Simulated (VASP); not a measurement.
# GaN (P6_3mc) in VASP: single point with PBE+D3(BJ)

Aim: the single point of GaN with PBE+D3(BJ).

All numbers are computed with VASP 6.6.1; they aren't measurements. Logs are shortened: lines on timing, memory, paths and dates and some standing lists are left out, and cuts for length are marked.

### 1 The cell of the first run

It takes space group P6_3mc (No. 186, hexagonal). Conventional cell: a = 3.189 Å, b = 3.189 Å, c = 5.192 Å, α = 90.00°, β = 90.00°, γ = 120.00°. Ga (site symmetry 3m) has 4 N at 1.95 to 1.96 Å within 2.6 Å. Within 2.6 Å of N (site symmetry 3m) lie 4 Ga at 1.95 to 1.96 Å.

### 2 Single point, PBE+D3(BJ)

The input, INCAR:

```
PREC = Accurate ; ENCUT = 600
EDIFF = 1E-6 ; ISMEAR = 0
SIGMA = 0.1 ; LREAL = F
LASPH = T ; NELM = 120
ALGO = Normal ; ISIF = 2
LWAVE = F ; LCHARG = F
GGA = PE ; IVDW = 12
NBANDS = 26 ; GGA_COMPAT = F
```

The input, KPOINTS:

```
regular mesh
0
Gamma
  6 6 4
```

The input, POSCAR:

```
GaN
1.0
    3.1889304000      0.0000000000      0.0000000000
   -1.5944652000      2.7616947400      0.0000000000
    0.0000000000      0.0000000000      5.1923572500
Ga N
2 2
Direct
    0.6666666700      0.3333333300      0.4990837100
    0.3333333300      0.6666666700      0.9990837100
    0.6666666700      0.3333333300      0.8759162900
    0.3333333300      0.6666666700      0.3759162900
```

Potentials or basis: VASP PAW PBE potentials, release 64 (Ga_d, N).

The run is started by

```sh
$ cat potpaw_PBE.64/Ga_d/POTCAR potpaw_PBE.64/N/POTCAR > POTCAR
$ mpirun -np 1 vasp_std > vasp.out
```

OUTCAR:

```text
PREC = Accurate
   ENCUT = 600
   EDIFF = 1E-6
   ISMEAR = 0
   LREAL = F
   LASPH = T
   NELM = 120
   ISIF = 2
   GGA = PE
   IVDW = 12
 IVDW          = 12

 ion  position               nearest neighbor table
   1  0.667  0.333  0.499-   4 1.95   4 1.95   4 1.95   3 1.96
   2  0.333  0.667  0.999-   3 1.95   3 1.95   3 1.95   4 1.96
   3  0.667  0.333  0.876-   2 1.95   2 1.95   2 1.95   1 1.96
   4  0.333  0.667  0.376-   1 1.95   1 1.95   1 1.95   2 1.96

  LATTYP: Found a hexagonal cell.
 ALAT       =     3.1889304000
 C/A-ratio  =     1.6282441442

  Lattice vectors:

 A1 = (   3.1889304000,   0.0000000000,   0.0000000000)
 A2 = (  -1.5944652000,   2.7616947400,   0.0000000000)
 A3 = (   0.0000000000,   0.0000000000,   5.1923572500)

Analysis of symmetry for initial positions (statically):
=====================================================================
 Subroutine PRICEL returns:
 Original cell was already a primitive cell.

 Routine SETGRP: Setting up the symmetry group for a
 hexagonal supercell.

 Subroutine GETGRP returns: Found 12 space group operations
 (whereof  6 operations were pure point group operations)
 out of a pool of 24 trial point group operations.

The static configuration has the point symmetry C_3v.
 The point group associated with its full space group is C_6v.

Analysis of symmetry for dynamics (positions and initial velocities):
=====================================================================
 Subroutine PRICEL returns:
 Original cell was already a primitive cell.

 Routine SETGRP: Setting up the symmetry group for a
 hexagonal supercell.

 Subroutine GETGRP returns: Found 12 space group operations
 (whereof  6 operations were pure point group operations)
 out of a pool of 24 trial point group operations.

The dynamic configuration has the point symmetry C_3v.
 The point group associated with its full space group is C_6v.

 Subroutine INISYM returns: Found 12 space group operations
 (whereof  6 operations are pure point group operations),
 and found     1 'primitive' translations

----------------------------------------------------------------------------------------

[... 87 lines left out ...]
   LNONCOLLINEAR =      F non collinear calculations
   LSORBIT =      F    spin-orbit coupling
   LASPH  =      T    aspherical Exc in radial PAW
   ENCUT  =  600.0 eV  44.10 Ry    6.64 a.u.   6.37  6.37 10.37*2*pi/ulx,y,z
   NELM   =    120;   NELMIN=  2; NELMDL= -5     # of ELM steps
   EDIFF  = 0.1E-05   stopping-criterion for ELM
   LREAL  =      F    real-space projection
   EDIFFG = 0.1E-04   stopping-criterion for IOM
   NSW    =      0    number of steps for IOM
   IBRION =     -1    ionic relax: 0-MD 1-quasi-New 2-CG
   NFREE  =      0    steps in history (QN), initial steepest desc. (CG)
   ISIF   =      2    stress and relaxation
   ISYM   =      2    0-nonsym 1-usesym 2-fastsym
   POTIM  = 0.5000    time-step for ionic-motion
   TEBEG  =    0.0;   TEEND  =   0.0 temperature during run
   PSTRESS=    0.0 pullay stress
   NELECT =      36.0000    total number of electrons
   NUPDOWN=      -1.0000    fix difference up-down
   EMIN   =  10.00;   EMAX   =-10.00  energy-range for DOS
   EFERMI =   0.00;   METHOD = LEGACY
   ISMEAR =     0;   SIGMA  =   0.10  broadening in eV -4-tet -1-fermi 0-gaus
   EFERMI_NEDOS =   21; number of points for ismear=-14 and -15
   IALGO  =     38    algorithm
   IMIX   =      4    mixing-type and parameters
     AMIX     =   0.40;   BMIX     =  1.00
     AMIX_MAG =   1.60;   BMIX_MAG =  1.00
  volume/ion in A,a.u.               =      11.43        77.15
  Fermi-wavevector in a.u.,A,eV,Ry     =   1.511636  2.856578 31.089905  2.285044
  Thomas-Fermi vector in A             =   2.621667
   LORBIT       =      0    0 simple, 1 ext, 2 COOP (PROOUT), +10 PAW based schemes
   GGA     = PE    functional components
   LHFCALC =     F    Hartree Fock is set to
   AEXX    =    0.0000 exact exchange contribution
   IVDW    =    12    specifies the selected vdW correction
   LEPSILON=     F    determine dielectric tensor
   LRPA    =     F    only Hartree local field effects (RPA)
 non-spin polarized calculation
 Gauss-broadening in eV      SIGMA  =   0.10
  energy-cutoff  :      600.00
  volume of cell :       45.73
 maximum number of plane-waves:      1550
 NGX is ok and might be reduce to    28

 number of electron      35.9999997 magnetization

 Free energy of the ion-electron system (eV)
  ---------------------------------------------------
  ext. energy  EPLUGINS =         0.00000000
  ---------------------------------------------------
  free energy    TOTEN  =       -24.30452970 eV

  energy without entropy =      -24.30452970  energy(sigma->0) =      -24.30452970

 E-fermi :   5.7583     XC(G=0): -11.6641

 val. band max:        5.3103763477   @ k =   0.0000   0.0000   0.0000
 cond. band min:       7.2164986511   @ k =   0.0000   0.0000   0.0000
 fundamental gap:      1.9061223033
 Fermi energy:         5.7582691111

 k-point     1 :       0.0000    0.0000    0.0000
  band No.  band energies     occupation
      1     -10.6616      2.00000
      2      -9.7445      2.00000
      3      -8.1287      2.00000
      4      -8.1136      2.00000
      5      -8.1136      2.00000
      6      -8.0525      2.00000
[... 598 lines left out ...]
     25      19.3104      0.00000
     26      19.3136      0.00000

------------------------ aborting loop because EDIFF is reached ----------------------------------------

 Edisp (eV)   -1.01557

 E8    (eV) :    -0.4114

  FORCE on cell =-STRESS in cart. coord.  units (eV):
  Direction    XX          YY          ZZ          XY          YZ          ZX
  --------------------------------------------------------------------------------------
  -------------------------------------------------------------------------------------
  Total       0.38389     0.38389     0.42003     0.00000    -0.00000     0.00000
  in kB      13.45026    13.45026    14.71639     0.00000    -0.00000     0.00000
  external pressure =       13.87 kB  Pullay stress =        0.00 kB

 VOLUME and BASIS-vectors are now :
 -----------------------------------------------------------------------------
  energy-cutoff  :      600.00
  volume of cell :       45.73
      direct lattice vectors                 reciprocal lattice vectors
     3.188930400  0.000000000  0.000000000     0.313584768  0.181048250  0.000000000
    -1.594465200  2.761694740  0.000000000     0.000000000  0.362096500  0.000000000
     0.000000000  0.000000000  5.192357250     0.000000000  0.000000000  0.192590754

 POSITION                                       TOTAL-FORCE (eV/Angst)
 -----------------------------------------------------------------------------------
      1.59447      0.92056      2.59142         0.000000     -0.000000      0.006562
     -0.00000      1.84113      5.18760        -0.000000      0.000000      0.006562
      1.59447      0.92056      4.54807        -0.000000      0.000000     -0.006562
     -0.00000      1.84113      1.95189         0.000000     -0.000000     -0.006562
 -----------------------------------------------------------------------------------
    total drift:                               -0.000010      0.000006     -0.000497

  FREE ENERGIE OF THE ION-ELECTRON SYSTEM (eV)
  ---------------------------------------------------
  free  energy   TOTEN  =       -25.3201041587 eV

  energy  without entropy=      -25.3201041587  energy(sigma->0) =      -25.32010416
```

OSZICAR:

```text
N       E                     dE             d eps       ncg     rms          rms(c)
DAV:   1     0.304082884672E+03    0.30408E+03   -0.19213E+04  1180   0.282E+03
DAV:   2     0.116838447925E+02   -0.29240E+03   -0.27692E+03  1164   0.522E+02
DAV:   3    -0.269961368360E+02   -0.38680E+02   -0.38164E+02  1362   0.153E+02
DAV:   4    -0.282981389975E+02   -0.13020E+01   -0.12965E+01  1254   0.302E+01
DAV:   5    -0.283233331575E+02   -0.25194E-01   -0.25173E-01  1360   0.405E+00    0.109E+01
DAV:   6    -0.242201435895E+02    0.41032E+01   -0.98642E+00  1814   0.496E+01    0.302E+00
DAV:   7    -0.243227631603E+02   -0.10262E+00   -0.14604E+00  1154   0.956E+00    0.269E+00
DAV:   8    -0.243187428562E+02    0.40203E-02   -0.14771E-01  1780   0.530E+00    0.813E-01
DAV:   9    -0.243039958381E+02    0.14747E-01   -0.48885E-02  1776   0.380E+00    0.350E-01
DAV:  10    -0.243045721005E+02   -0.57626E-03   -0.44568E-03  1158   0.454E-01    0.617E-02
DAV:  11    -0.243045300241E+02    0.42076E-04   -0.46513E-04  1594   0.407E-01    0.417E-02
DAV:  12    -0.243045297399E+02    0.28423E-06   -0.52457E-05  1206   0.584E-02    0.284E-02
DAV:  13    -0.243045298183E+02   -0.78412E-07   -0.36829E-05  1692   0.638E-02    0.232E-02
DAV:  14    -0.243045296978E+02    0.12052E-06   -0.56776E-06  1130   0.183E-02
   1 F= -.25320104E+02 E0= -.25320104E+02  d E =-.154552E-11
```

stdout:

```text
POSCAR found type information on POSCAR GaN
 POSCAR found :  2 types and       4 ions
 scaLAPACK will be used
 LDA part: xc-table for (Slater+PW92), standard interpolation
 POSCAR, INCAR and KPOINTS ok, starting setup
 FFT: planning ... GRIDC
 FFT: planning ... GRID_SOFT
 FFT: planning ... GRID
 WAVECAR not read
 entering main loop
```

Wall time 25 s (1 thread of Intel Xeon (Emerald Rapids), shared host); peak memory 0.19 GiB.

Results:

| Item | Value |
| --- | --- |
| Free energy | -25.3201 eV |
| Pressure | 1.4 GPa |
| Largest force | 0.007 eV/Å |
| Band gap on the k mesh | 1.91 eV |
| Dispersion energy per atom | -0.254 eV |

Forces on the atoms (eV/Å):
```
Ga   0.000  0.000  0.007
Ga   0.000  0.000  0.007
N    0.000  0.000 -0.007
N    0.000  0.000 -0.007
```

Stress tensor (GPa, compression positive):
```
1.35 0.00 0.00
0.00 1.35 0.00
0.00 0.00 1.47
```

Levels at points of the mesh, in eV from the valence-band top:
| k point | band 16 | band 17 | band 18 | band 19 | band 20 | band 21 |
| --- | --- | --- | --- | --- | --- | --- |
| (0.00, 0.00, 0.00) | -0.04 | 0.00 | 0.00 | 1.91 | 4.24 | 9.19 |
| (0.50, 0.00, 0.00) | -2.74 | -2.19 | -1.00 | 5.06 | 5.55 | 6.05 |
| (0.00, 0.00, 0.50) | -0.53 | -0.53 | -0.53 | 4.24 | 4.24 | 8.46 |
| (0.50, 0.00, 0.50) | -1.94 | -1.89 | -1.89 | 4.40 | 4.40 | 7.75 |
